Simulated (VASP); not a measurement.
# Al3Cu in VASP: a series of runs, part 2 of 2

VASP 6.6.1. The steps go on from the part before.

**3. Single point, PBEsol (volume scaled by 1.04)**

INCAR

```
SYSTEM = Al3Cu
  ALGO = Normal
  EDIFF = 1E-6
  ENCUT = 600
  GGA = PS
  GGA_COMPAT = .FALSE.
  ISIF = 2
  ISMEAR = -1
  LASPH = .TRUE.
  LCHARG = .FALSE.
  LREAL = .FALSE.
  LWAVE = .FALSE.
  NBANDS = 18
  NELM = 120
  PREC = Accurate
  SIGMA = 0.05
```

KPOINTS

```
k-points
0
G
  7 7 7
  0 0 0
```

POSCAR

```
Al3Cu
1.0
    3.9757904877      0.0000000000      0.0000000000
    0.0000000000      3.9757904877      0.0000000000
    0.0000000000      0.0000000000      3.9757904877
Cu Al
1 3
Direct
    0.0000000000      0.0000000000      0.0000000000
    0.5000000000      0.5000000000      0.0000000000
    0.5000000000      0.0000000000      0.5000000000
    0.0000000000      0.5000000000      0.5000000000
```

Potentials or basis: VASP PAW PBE potentials, release 64 (Cu, Al).

On the command line:

```sh
$ cat potpaw_PBE.64/Cu/POTCAR potpaw_PBE.64/Al/POTCAR > POTCAR
$ mpirun -np 1 vasp_std > vasp.out
```

OUTCAR:

```text
SYSTEM = Al3Cu
   EDIFF = 1E-6
   ENCUT = 600
   GGA = PS
   ISIF = 2
   ISMEAR = -1
   LASPH = .TRUE.
   LREAL = .FALSE.
   NELM = 120
   PREC = Accurate

 ion  position               nearest neighbor table
   1  0.000  0.000  0.000-   2 2.81   3 2.81   4 2.81   3 2.81   4 2.81   2 2.81   4 2.81   4 2.81
                             2 2.81   3 2.81   3 2.81   2 2.81
   2  0.500  0.500  0.000-   1 2.81   3 2.81   4 2.81   3 2.81   4 2.81   1 2.81   3 2.81   3 2.81
                             1 2.81   4 2.81   4 2.81   1 2.81
   3  0.500  0.000  0.500-   1 2.81   2 2.81   4 2.81   1 2.81   2 2.81   2 2.81   4 2.81   2 2.81
                             1 2.81   4 2.81   1 2.81   4 2.81
   4  0.000  0.500  0.500-   1 2.81   2 2.81   3 2.81   1 2.81   2 2.81   1 2.81   3 2.81   1 2.81
                             2 2.81   3 2.81   2 2.81   3 2.81

  LATTYP: Found a simple cubic cell.
 ALAT       =     3.9757904877

  Lattice vectors:

 A1 = (   3.9757904877,   0.0000000000,   0.0000000000)
 A2 = (   0.0000000000,   3.9757904877,   0.0000000000)
 A3 = (   0.0000000000,   0.0000000000,   3.9757904877)

Analysis of symmetry for initial positions (statically):
=====================================================================
 Subroutine PRICEL returns:
 Original cell was already a primitive cell.

 Routine SETGRP: Setting up the symmetry group for a
 simple cubic supercell.

 Subroutine GETGRP returns: Found 48 space group operations
 (whereof 48 operations were pure point group operations)
 out of a pool of 48 trial point group operations.

The static configuration has the point symmetry O_h .

Analysis of symmetry for dynamics (positions and initial velocities):
=====================================================================
 Subroutine PRICEL returns:
 Original cell was already a primitive cell.

 Routine SETGRP: Setting up the symmetry group for a
 simple cubic supercell.

 Subroutine GETGRP returns: Found 48 space group operations
 (whereof 48 operations were pure point group operations)
 out of a pool of 48 trial point group operations.

The dynamic configuration has the point symmetry O_h .

 Subroutine INISYM returns: Found 48 space group operations
 (whereof 48 operations are pure point group operations),
 and found     1 'primitive' translations

----------------------------------------------------------------------------------------

                                     Primitive cell

  volume of cell :      62.8450

  direct lattice vectors                    reciprocal lattice vectors
     3.975790488  0.000000000  0.000000000     0.251522308  0.000000000  0.000000000
     0.000000000  3.975790488  0.000000000     0.000000000  0.251522308  0.000000000
     0.000000000  0.000000000  3.975790488     0.000000000  0.000000000  0.251522308

  length of vectors
     3.975790488  3.975790488  3.975790488     0.251522308  0.251522308  0.251522308

  position of ions in fractional coordinates (direct lattice)
     0.000000000  0.000000000  0.000000000
     0.500000000  0.500000000  0.000000000
     0.500000000  0.000000000  0.500000000
     0.000000000  0.500000000  0.500000000

  ion indices of the primitive-cell ions
[... 28 lines left out ...]
 ===========================================

 Found     20 irreducible k-points:

 Following reciprocal coordinates:
            Coordinates               Weight
  0.000000  0.000000  0.000000      1.000000
  0.142857  0.000000  0.000000      6.000000
  0.285714  0.000000  0.000000      6.000000
  0.428571  0.000000  0.000000      6.000000
  0.142857  0.142857  0.000000     12.000000
  0.285714  0.142857  0.000000     24.000000
[... 12 lines left out ...]
  0.428571  0.428571  0.285714     24.000000
  0.428571  0.428571  0.428571      8.000000
   k-points           NKPTS =     20   k-points in BZ     NKDIM =     20   number of bands    NBANDS=     18
   number of dos      NEDOS =    301   number of ions     NIONS =      4
   total plane-waves  NPLWV =  32768
   dimension x,y,z NGX =    32 NGY =   32 NGZ =   32
   dimension x,y,z NGXF=    64 NGYF=   64 NGZF=   64
   ions per type =               1   3
   NGX,Y,Z   is equivalent  to a cutoff of  13.38, 13.38, 13.38 a.u.
   NGXF,Y,Z  is equivalent  to a cutoff of  26.76, 26.76, 26.76 a.u.
 SYSTEM =  Al3Cu
   PREC   = accura    normal or accurate (medium, high low for compatibility)
   ISTART =      0    job   : 0-new  1-cont  2-samecut
   ICHARG =      2    charge: 1-file 2-atom 10-const
   ISPIN  =      1    spin polarized calculation?
   LNONCOLLINEAR =      F non collinear calculations
   LSORBIT =      F    spin-orbit coupling
   LASPH  =      T    aspherical Exc in radial PAW
   ENCUT  =  600.0 eV  44.10 Ry    6.64 a.u.   7.94  7.94  7.94*2*pi/ulx,y,z
   NELM   =    120;   NELMIN=  2; NELMDL= -5     # of ELM steps
   EDIFF  = 0.1E-05   stopping-criterion for ELM
   LREAL  =      F    real-space projection
   EDIFFG = 0.1E-04   stopping-criterion for IOM
   NSW    =      0    number of steps for IOM
   IBRION =     -1    ionic relax: 0-MD 1-quasi-New 2-CG
   NFREE  =      0    steps in history (QN), initial steepest desc. (CG)
   ISIF   =      2    stress and relaxation
   ISYM   =      2    0-nonsym 1-usesym 2-fastsym
   POTIM  = 0.5000    time-step for ionic-motion
   TEBEG  =    0.0;   TEEND  =   0.0 temperature during run
   PSTRESS=    0.0 pullay stress
   NELECT =      20.0000    total number of electrons
   NUPDOWN=      -1.0000    fix difference up-down
   EMIN   =  10.00;   EMAX   =-10.00  energy-range for DOS
   EFERMI =   0.00;   METHOD = LEGACY
   ISMEAR =    -1;   SIGMA  =   0.05  broadening in eV -4-tet -1-fermi 0-gaus
   EFERMI_NEDOS =   21; number of points for ismear=-14 and -15
   IALGO  =     38    algorithm
   IMIX   =      4    mixing-type and parameters
     AMIX     =   0.40;   BMIX     =  1.00
     AMIX_MAG =   1.60;   BMIX_MAG =  1.00
  volume/ion in A,a.u.               =      15.71       106.02
  Fermi-wavevector in a.u.,A,eV,Ry     =   1.117707  2.112160 16.997339  1.249269
  Thomas-Fermi vector in A             =   2.254332
   LORBIT       =      0    0 simple, 1 ext, 2 COOP (PROOUT), +10 PAW based schemes
   GGA     = PS    functional components
   LHFCALC =     F    Hartree Fock is set to
   AEXX    =    0.0000 exact exchange contribution
   IVDW    =     0    specifies the selected vdW correction
   LEPSILON=     F    determine dielectric tensor
   LRPA    =     F    only Hartree local field effects (RPA)
 non-spin polarized calculation
  energy-cutoff  :      600.00
  volume of cell :       62.84
 maximum number of plane-waves:      2110
 NGX is ok and might be reduce to    32
   NGX = 15   NGY = 15   NGZ = 15

 number of electron      20.0000023 magnetization

 Free energy of the ion-electron system (eV)
  ---------------------------------------------------
  ext. energy  EPLUGINS =         0.00000000
  ---------------------------------------------------
  free energy    TOTEN  =       -16.65846345 eV

  energy without entropy =      -16.64857682  energy(sigma->0) =      -16.65352013

 E-fermi :   7.6472     XC(G=0): -10.6705

 val. band max:        7.6226526252   @ k =   0.1429   0.0000   0.0000
 cond. band min:       7.6848507920   @ k =   0.2857   0.2857   0.2857
 fundamental gap:      0.0621981668
 Fermi energy:         7.6472057457

 k-point     1 :       0.0000    0.0000    0.0000
  band No.  band energies     occupation
      1      -3.1076      2.00000
      2       3.6208      2.00000
      3       3.6208      2.00000
      4       4.3051      2.00000
      5       4.3051      2.00000
      6       4.3051      2.00000
[... 397 lines left out ...]
      5       3.8604      2.00000
      6       3.9282      2.00000
[... 10 lines left out ...]
     17      18.9108      0.00000
     18      19.1891      0.00000

------------------------ aborting loop because EDIFF is reached ----------------------------------------

  FORCE on cell =-STRESS in cart. coord.  units (eV):
  Direction    XX          YY          ZZ          XY          YZ          ZX
  --------------------------------------------------------------------------------------
  -------------------------------------------------------------------------------------
  Total       -2.2409841     -2.2409841     -2.2409841     -0.0000000      0.0000000     -0.0000000
  in kB      -57.1319299    -57.1319299    -57.1319299     -0.0000000      0.0000000     -0.0000000
  external PRESSURE =     -57.1319299 kB  Pullay stress =       0.0000000 kB

 VOLUME and BASIS-vectors are now :
 -----------------------------------------------------------------------------
  energy-cutoff  :      600.00
  volume of cell :       62.84
      direct lattice vectors                 reciprocal lattice vectors
     3.975790488  0.000000000  0.000000000     0.251522308  0.000000000  0.000000000
     0.000000000  3.975790488  0.000000000     0.000000000  0.251522308  0.000000000
     0.000000000  0.000000000  3.975790488     0.000000000  0.000000000  0.251522308

 POSITION                                       TOTAL-FORCE (eV/Angst)
 -----------------------------------------------------------------------------------
      0.00000      0.00000      0.00000         0.000000      0.000000      0.000000
      1.98790      1.98790      0.00000         0.000000      0.000000      0.000000
      1.98790      0.00000      1.98790         0.000000      0.000000      0.000000
      0.00000      1.98790      1.98790         0.000000      0.000000      0.000000
 -----------------------------------------------------------------------------------
    total drift:                               -0.000000      0.000000      0.000000

  FREE ENERGIE OF THE ION-ELECTRON SYSTEM (eV)
  ---------------------------------------------------
  free  energy   TOTEN  =       -16.6584634460 eV

  energy  without entropy=      -16.6485768202  energy(sigma->0) =      -16.65352013
```

OSZICAR:

```text
N       E                     dE             d eps       ncg     rms          rms(c)
DAV:   1     0.774828882217E+02    0.77483E+02   -0.90107E+03   720   0.125E+03
DAV:   2    -0.146260880588E+02   -0.92109E+02   -0.85115E+02   730   0.222E+02
DAV:   3    -0.191964534896E+02   -0.45704E+01   -0.43801E+01  1002   0.553E+01
DAV:   4    -0.193074382435E+02   -0.11098E+00   -0.11041E+00  1054   0.685E+00
DAV:   5    -0.193098433507E+02   -0.24051E-02   -0.24049E-02   990   0.993E-01    0.173E+01
DAV:   6    -0.250738061221E+02   -0.57640E+01   -0.84383E+01   786   0.259E+02    0.158E+01
DAV:   7    -0.174390396403E+02    0.76348E+01   -0.18973E+01   928   0.777E+01    0.557E+00
DAV:   8    -0.166576064945E+02    0.78143E+00   -0.25749E+00   980   0.512E+01    0.787E-01
DAV:   9    -0.166601087648E+02   -0.25023E-02   -0.22816E-01  1088   0.479E+00    0.470E-01
DAV:  10    -0.166625999455E+02   -0.24912E-02   -0.30956E-02   902   0.555E+00    0.507E-01
DAV:  11    -0.166589114564E+02    0.36885E-02   -0.57312E-03   924   0.251E+00    0.214E-01
DAV:  12    -0.166584608451E+02    0.45061E-03   -0.15659E-03  1110   0.108E+00    0.137E-02
DAV:  13    -0.166584967464E+02   -0.35901E-04   -0.24686E-04  1122   0.305E-01    0.449E-02
DAV:  14    -0.166584718943E+02    0.24852E-04   -0.25588E-05   972   0.160E-01    0.235E-02
DAV:  15    -0.166584631149E+02    0.87793E-05   -0.34764E-05  1000   0.189E-01    0.431E-03
DAV:  16    -0.166584634460E+02   -0.33101E-06   -0.25078E-06   648   0.113E-02
   1 F= -.16658463E+02 E0= -.16653520E+02  d E =-.988663E-02
```

Wall time 50 s (1 thread of Intel Xeon 8259CL, shared host); peak memory 0.18 GiB.

What came out:

```yaml
Free_energy: -16.6585 eV
Pressure: -5.7 GPa
Band_gap_on_the_k_mesh: zero (band 10 reaches 9.65 eV, above the bottom of band 11 at 6.00 eV)
```

Levels at points of the mesh, in eV from the Fermi level:
```
           k point  band 6  band 7  band 8  band 9  band 10  band 11  band 12  band 13  band 14  band 15
(0.00, 0.00, 0.00)   -3.34   -2.22   -2.22   -2.22    -0.42     0.41     0.41     6.23     6.23     6.23
```

Caveat: the PAW data sets were made with another functional, which shifts forces and pressure a little.

**4. Single point, PBEsol (volume scaled by 1.06)**

INCAR

```
SYSTEM = Al3Cu
ALGO = Normal ; EDIFF = 1E-6
ENCUT = 600 ; GGA = PS
GGA_COMPAT = .False. ; ISIF = 2
ISMEAR = -1 ; LASPH = .True.
LCHARG = .False. ; LREAL = .False.
LWAVE = .False. ; NBANDS = 18
NELM = 120 ; PREC = Accurate
SIGMA = 0.05
```

KPOINTS

```
k-points
0
Gamma
  7 7 7
  0 0 0
```

POSCAR

```
Al3Cu
1.0
    4.0011146767      0.0000000000      0.0000000000
    0.0000000000      4.0011146767      0.0000000000
    0.0000000000      0.0000000000      4.0011146767
Cu Al
1 3
Direct
    0.0000000000      0.0000000000      0.0000000000
    0.5000000000      0.5000000000      0.0000000000
    0.5000000000      0.0000000000      0.5000000000
    0.0000000000      0.5000000000      0.5000000000
```

On the command line:

```sh
$ cat potpaw_PBE.64/Cu/POTCAR potpaw_PBE.64/Al/POTCAR > POTCAR
$ mpirun -np 1 vasp_std > vasp.out
```

Wall time 39 s (1 thread of Intel Xeon 8259CL, shared host); peak memory 0.18 GiB.

Results (log left out):

```yaml
Free_energy: -16.6114 eV
Pressure: -7.1 GPa
Band_gap_on_the_k_mesh: zero (band 10 reaches 9.45 eV, above the bottom of band 11 at 5.80 eV)
```

Levels at points of the mesh, in eV from the Fermi level:
```
           k point  band 6  band 7  band 8  band 9  band 10  band 11  band 12  band 13  band 14  band 15
(0.00, 0.00, 0.00)   -3.28   -2.18   -2.18   -2.18    -0.39     0.36     0.36     6.13     6.13     6.13
```

Caveat: the PAW data sets were made with another functional, which shifts forces and pressure a little.

**5. Single point, PBEsol (atoms moved at random)**

INCAR

```
SYSTEM = Al3Cu
PREC = Accurate
ENCUT = 600
EDIFF = 1E-6
ISMEAR = -1
SIGMA = 0.05
LREAL = .False.
LASPH = .True.
NELM = 120
ALGO = Normal
ISIF = 2
LWAVE = .False.
LCHARG = .True.
GGA = PS
LELF = .True.
LVHAR = .True.
NBANDS = 18
GGA_COMPAT = .False.
```

KPOINTS

```
Automatic mesh
0
Gamma
  7 7 7
  0 0 0
```

POSCAR

```
Al3Cu
1.0
    3.9241510000      0.0000000000      0.0000000000
    0.0000000000      3.9241510000      0.0000000000
    0.0000000000      0.0000000000      3.9241510000
Cu Al
1 3
Direct
    0.0023000000     -0.0001000000     -0.0065800000
    0.4983330000      0.4990090000     -0.0029720000
    0.4963570000     -0.0007250000      0.5002960000
   -0.0006940000      0.5012040000      0.5051110000
```

On the command line:

```sh
$ cat potpaw_PBE.64/Cu/POTCAR potpaw_PBE.64/Al/POTCAR > POTCAR
$ mpirun -np 1 vasp_std > vasp.out
```

Run time: 4.2 min. Hardware: 1 thread of Intel Xeon 8259CL, shared host; peak memory 0.34 GiB.

Results (log left out):

| Item | Value |
| --- | --- |
| Free energy | -16.7141 eV |
| Pressure | -2.4 GPa |
| Largest force | 0.164 eV/Å |
| Band gap on the k mesh | zero (band 10 reaches 10.06 eV, above the bottom of band 11 at 6.43 eV) |

Forces on the atoms (eV/Å):
```
Cu  -0.033  0.003  0.064
Al   0.029  0.006  0.158
Al   0.062  0.021 -0.071
Al  -0.057 -0.030 -0.151
```

Levels at points of the mesh, in eV from the Fermi level:
```csv
k point,band 6,band 7,band 8,band 9,band 10,band 11,band 12,band 13,band 14,band 15
"(0.00, 0.00, 0.00)",-3.48,-2.29,-2.29,-2.29,-0.48,0.52,0.52,6.43,6.44,6.44
```

Caveat: the cell differs from its parent crystal (atoms moved at random); the PAW data sets were made with another functional, which shifts forces and pressure a little.

**6. The runs side by side**

```csv
cell,gap on the mesh (eV),pressure (GPa)
"a = 3.950 Å, 4 atoms",none,-4.2
"a = 3.976 Å, 4 atoms",none,-5.7
"a = 4.001 Å, 4 atoms",none,-7.1
"a = 3.924 Å, 4 atoms",none,-2.4
```

Alike in all rows: task single point; level PBEsol; potentials or basis VASP PAW PBE potentials, release 64 (Cu, Al); no spin polarisation; k mesh 7 × 7 × 7; cutoff (eV) 600; smearing fermi-dirac 0.05 eV.

Caveats: the PAW data sets were made with another functional, which shifts forces and pressure a little.

Absolute energies hang on the potentials; compare differences alone.
